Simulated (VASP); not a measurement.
# W (Im-3m) in VASP: a series of runs

The runs below take W through elastic constants, phonons, density of states, with PBEsol, RPBE+D3(BJ), PBE, revPBE, BLYP.

Program: VASP 6.6.1. These are calculated values, not measurements. Logs are shortened: lines on timing, memory, paths and dates and some standing lists are left out, and cuts for length are marked.

## 1. The cell of the first run

It takes space group Im-3m (No. 229, cubic). The conventional cell has a = 3.165 Å, b = 3.165 Å, c = 3.165 Å, α = 90.00°, β = 90.00°, γ = 90.00°. W (site symmetry m-3m) has 14 W at 2.74 to 3.16 Å within 3.6 Å.

## 2. Elastic constants, PBEsol

INCAR reads:

```
SYSTEM = W
ALGO = Normal
EDIFF = 1E-8
ENCUT = 600
GGA = PS
IBRION = 6
ISIF = 3
ISMEAR = -1
LASPH = .True.
LCHARG = .False.
LREAL = .False.
LWAVE = .False.
NELM = 80
NFREE = 2
NSW = 1
POTIM = 0.015
PREC = Accurate
SIGMA = 0.05
```

KPOINTS reads:

```
k-points
0
Gamma
  10 10 10
  0 0 0
```

POSCAR reads:

```
W
1.0
   -1.5823450000      1.5823450000      1.5823450000
    1.5823450000     -1.5823450000      1.5823450000
    1.5823450000      1.5823450000     -1.5823450000
W
1
Direct
    0.0000000000      0.0000000000      0.0000000000
```

Potentials or basis: VASP PAW PBE potentials, release 64 (W_sv).

Command:

```sh
> cat potpaw_PBE.64/W_sv/POTCAR > POTCAR
> mpirun -np 1 vasp_std > vasp.out
```

OUTCAR:

```text
SYSTEM = W
   EDIFF = 1E-8
   ENCUT = 600
   GGA = PS
   IBRION = 6
   ISIF = 3
   ISMEAR = -1
   LASPH = .True.
   LREAL = .False.
   NELM = 80
   NFREE = 2
   NSW = 1
   POTIM = 0.015
   PREC = Accurate

 ion  position               nearest neighbor table
   1  0.000  0.000  0.000-

  LATTYP: Found a body centered cubic cell.
 ALAT       =     3.1646900000

  Lattice vectors:

 A1 = (  -1.5823450000,   1.5823450000,   1.5823450000)
 A2 = (   1.5823450000,  -1.5823450000,   1.5823450000)
 A3 = (   1.5823450000,   1.5823450000,  -1.5823450000)

Analysis of symmetry for initial positions (statically):
=====================================================================
 Subroutine PRICEL returns:
 Original cell was already a primitive cell.

 Routine SETGRP: Setting up the symmetry group for a
 body centered cubic supercell.

 Subroutine GETGRP returns: Found 48 space group operations
 (whereof 48 operations were pure point group operations)
 out of a pool of 48 trial point group operations.

The static configuration has the point symmetry O_h .

Analysis of symmetry for dynamics (positions and initial velocities):
=====================================================================
 Subroutine PRICEL returns:
 Original cell was already a primitive cell.

 Routine SETGRP: Setting up the symmetry group for a
 body centered cubic supercell.

 Subroutine GETGRP returns: Found 48 space group operations
 (whereof 48 operations were pure point group operations)
 out of a pool of 48 trial point group operations.

The dynamic configuration has the point symmetry O_h .

 Subroutine INISYM returns: Found 48 space group operations
 (whereof 48 operations are pure point group operations),
 and found     1 'primitive' translations

----------------------------------------------------------------------------------------

                                     Primitive cell

  volume of cell :      15.8476

  direct lattice vectors                    reciprocal lattice vectors
    -1.582345000  1.582345000  1.582345000     0.000000000  0.315986716  0.315986716
     1.582345000 -1.582345000  1.582345000     0.315986716  0.000000000  0.315986716
     1.582345000  1.582345000 -1.582345000     0.315986716  0.315986716  0.000000000

  length of vectors
     2.740701935  2.740701935  2.740701935     0.446872699  0.446872699  0.446872699

  position of ions in fractional coordinates (direct lattice)
     0.000000000  0.000000000  0.000000000

  ion indices of the primitive-cell ions
   primitive index   ion index
                 1           1

----------------------------------------------------------------------------------------

 KPOINTS: k-points

Automatic generation of k-mesh.
 Grid dimensions read from file:
 generate k-points for:   10   10   10

 Generating k-lattice:

  Cartesian coordinates                     Fractional coordinates (reciprocal lattice)
     0.000000000  0.031598672  0.031598672     0.100000000  0.000000000  0.000000000
     0.031598672  0.000000000  0.031598672     0.000000000  0.100000000  0.000000000
     0.031598672  0.031598672  0.000000000     0.000000000  0.000000000  0.100000000

  Length of vectors
     0.044687270  0.044687270  0.044687270

[... 97 lines left out ...]
  ---------------------------------------------------
  ext. energy  EPLUGINS =         0.00000000
  ---------------------------------------------------
  free energy    TOTEN  =       -13.79989874 eV

  energy without entropy =      -13.79564645  energy(sigma->0) =      -13.79777259

------------------------ aborting loop because EDIFF is reached ----------------------------------------

  FORCE on cell =-STRESS in cart. coord.  units (eV):
  Direction    XX          YY          ZZ          XY          YZ          ZX
  --------------------------------------------------------------------------------------
  -------------------------------------------------------------------------------------
  Total       -0.2219272     -0.2219272     -0.2219272      0.0000000     -0.0000000     -0.0000000
  in kB      -22.4366236    -22.4366236    -22.4366236      0.0000000     -0.0000000     -0.0000000
  external PRESSURE =     -22.4366236 kB  Pullay stress =       0.0000000 kB
[... 86 lines left out ...]
  FREE ENERGIE OF THE ION-ELECTRON SYSTEM (eV)
  ---------------------------------------------------
  free  energy   TOTEN  =       -13.7969315200 eV

  energy  without entropy=      -13.7926988902  energy(sigma->0) =      -13.79481521

[... ionic steps 4 to 12 ...]

--------------------------------------- Ionic step       13  -------------------------------------------

 number of electron      14.0000001 magnetization

------------------------ aborting loop because EDIFF is reached ----------------------------------------
[... 65 lines left out ...]
--------------------------------------- Ionic step       15  -------------------------------------------

 number of electron      14.0000001 magnetization

 Free energy of the ion-electron system (eV)
  ---------------------------------------------------
  ext. energy  EPLUGINS =         0.00000000
  ---------------------------------------------------
  free energy    TOTEN  =       -13.79989839 eV

  energy without entropy =      -13.79564610  energy(sigma->0) =      -13.79777225

 E-fermi :  11.4115     XC(G=0): -13.7647

 val. band max:       11.3176627479   @ k =   0.5000   0.5000   0.2000
 cond. band min:      11.4916713863   @ k =   0.1000   0.1000   0.0000
 fundamental gap:      0.1740086384
 Fermi energy:        11.4115036470

 k-point     1 :       0.0000    0.0000    0.0000
  band No.  band energies     occupation
      1     -62.8844      2.00000
      2     -26.4404      2.00000
      3     -26.4404      2.00000
      4     -26.4404      2.00000
      5       1.6249      2.00000
      6      10.0327      2.00000
      7      10.0327      2.00000
      8      10.0327      2.00000
      9      13.5090      0.00000
     10      13.5090      0.00000
     11      25.8231      0.00000
[... 309 lines left out ...]
 k-point    24 :      -0.3000    0.3000    0.1000
  band No.  band energies     occupation
      1     -62.7857      2.00000
      2     -27.2923      2.00000
      3     -26.7657      2.00000
      4     -26.5436      2.00000
      5       5.0427      2.00000
      6       8.8297      2.00000
      7       9.1881      2.00000
      8      12.0759      0.00000
      9      13.7407      0.00000
     10      14.5117      0.00000
     11      25.0313      0.00000

 [... further k-points ...]

------------------------ aborting loop because EDIFF is reached ----------------------------------------

  FORCE on cell =-STRESS in cart. coord.  units (eV):
  Direction    XX          YY          ZZ          XY          YZ          ZX
  --------------------------------------------------------------------------------------
  -------------------------------------------------------------------------------------
  Total       -0.2219538     -0.2219538     -0.2219538      0.0000000      0.0000000      0.0000000
  in kB      -22.4393130    -22.4393130    -22.4393130      0.0000000      0.0000000      0.0000000
  external PRESSURE =     -22.4393130 kB  Pullay stress =       0.0000000 kB
[... 16 lines left out ...]
  FREE ENERGIE OF THE ION-ELECTRON SYSTEM (eV)
  ---------------------------------------------------
  free  energy   TOTEN  =       -13.7998983919 eV

  energy  without entropy=      -13.7956461047  energy(sigma->0) =      -13.79777225

 INTERNAL STRAIN TENSORS FROM STRAINED CELLS
 ============================================

 INTERNAL STRAIN TENSOR FOR ION    1 for displacements in x,y,z  (eV/Angst):
          X           Y           Z          XY          YZ          ZX
  --------------------------------------------------------------------------------
  x     0.00000     0.00000    -0.00000     0.00000     0.00000    -0.00000
  y    -0.00000     0.00000     0.00000    -0.00000    -0.00000     0.00000
  z     0.00000    -0.00000    -0.00000     0.00000     0.00000     0.00000

 INTERNAL STRAIN TENSORS FROM DISPLACED ATOMS
 ============================================

 INTERNAL STRAIN TENSOR FOR ION    1 for displacements in x,y,z  (eV/Angst):
          X           Y           Z          XY          YZ          ZX
  --------------------------------------------------------------------------------
  x     0.00000     0.00000     0.00000     0.00000     0.00000     0.00000
  y     0.00000     0.00000     0.00000     0.00000     0.00000     0.00000
  z     0.00000     0.00000     0.00000     0.00000     0.00000     0.00000

 Eigenvectors and eigenvalues of the dynamical matrix
 ----------------------------------------------------

   1 f  =    0.000000 THz     0.000000 2PiTHz    0.000000 cm-1     0.000000 meV
             X         Y         Z           dx          dy          dz
      0.000000  0.000000  0.000000     0.000000    1.000000    0.000000

   2 f  =    0.000000 THz     0.000000 2PiTHz    0.000000 cm-1     0.000000 meV
             X         Y         Z           dx          dy          dz
      0.000000  0.000000  0.000000     1.000000    0.000000    0.000000

   3 f  =    0.000000 THz     0.000000 2PiTHz    0.000000 cm-1     0.000000 meV
             X         Y         Z           dx          dy          dz
      0.000000  0.000000  0.000000     0.000000    0.000000    1.000000

--------------------------------------------------------------------------------------------------------

 ELASTIC MODULI CONTR FROM IONIC RELAXATION (kBar)
 Direction    XX          YY          ZZ          XY          YZ          ZX
 --------------------------------------------------------------------------------
 XX           0.0000      0.0000      0.0000      0.0000      0.0000      0.0000
 YY           0.0000      0.0000      0.0000      0.0000      0.0000      0.0000
 ZZ           0.0000      0.0000      0.0000      0.0000      0.0000      0.0000
 XY           0.0000      0.0000      0.0000      0.0000      0.0000      0.0000
 YZ           0.0000      0.0000      0.0000      0.0000      0.0000      0.0000
 ZX           0.0000      0.0000      0.0000      0.0000      0.0000      0.0000
 --------------------------------------------------------------------------------

 TOTAL ELASTIC MODULI (kBar)
 Direction    XX          YY          ZZ          XY          YZ          ZX
 --------------------------------------------------------------------------------
 XX        5476.7483   2092.8430   2092.8430     -0.0000      0.0000     -0.0000
 YY        2092.8430   5476.7483   2092.8430      0.0000      0.0000      0.0000
 ZZ        2092.8430   2092.8430   5476.7483      0.0000      0.0000     -0.0000
 XY          -0.0000      0.0000      0.0000   1348.7874      0.0000     -0.0000
 YZ           0.0000      0.0000      0.0000      0.0000   1348.7874      0.0000
 ZX          -0.0000      0.0000     -0.0000     -0.0000      0.0000   1348.7874
 --------------------------------------------------------------------------------
```

Wall time 1.9 min (1 thread of Intel Xeon 6975P-C (Granite Rapids), shared host); peak memory 0.23 GiB.

Results:

```yaml
Elastic_constants_C11_C12_C44: 545, 207, 135 GPa
Voigt_bulk_modulus: 320 GPa
```

Elastic tensor in Voigt notation (GPa, in the Cartesian axes of the cell as first typed):
```
545 207 207   0   0   0
207 545 207   0   0   0
207 207 545   0   0   0
  0   0   0 135   0   0
  0   0   0   0 135   0
  0   0   0   0   0 135
```

Clamped-ion elastic tensor (GPa):
```
545 207 207   0   0   0
207 545 207   0   0   0
207 207 545   0   0   0
  0   0   0 135   0   0
  0   0   0   0 135   0
  0   0   0   0   0 135
```

Pressure term: the cell is under a tension of 2.2 GPa (a pressure of −2.2 GPa), the mean of the first three numbers on the first "in kB" line of OUTCAR. With IBRION = 6, VASP's tables follow a convention in which the nine constants of the upper-left block (C11, C12, …, C33) lack the cell's pressure, while stability, moduli and sound speeds follow from the slopes of stress against strain, which include it. So 2.2 GPa was taken from those nine, and the others, such as C44, are unchanged. That makes C11 545 GPa in place of 548, and the Voigt bulk modulus 320 GPa in place of 322. The table in the OUTCAR excerpt is as VASP printed it.

Caveat: the cell is under stress, which shifts elastic constants; the PAW data sets were made with another functional, which shifts forces and pressure a little; spin-orbit coupling is left out, which moves the levels of the heavy elements.

[end of part 1 of 4]
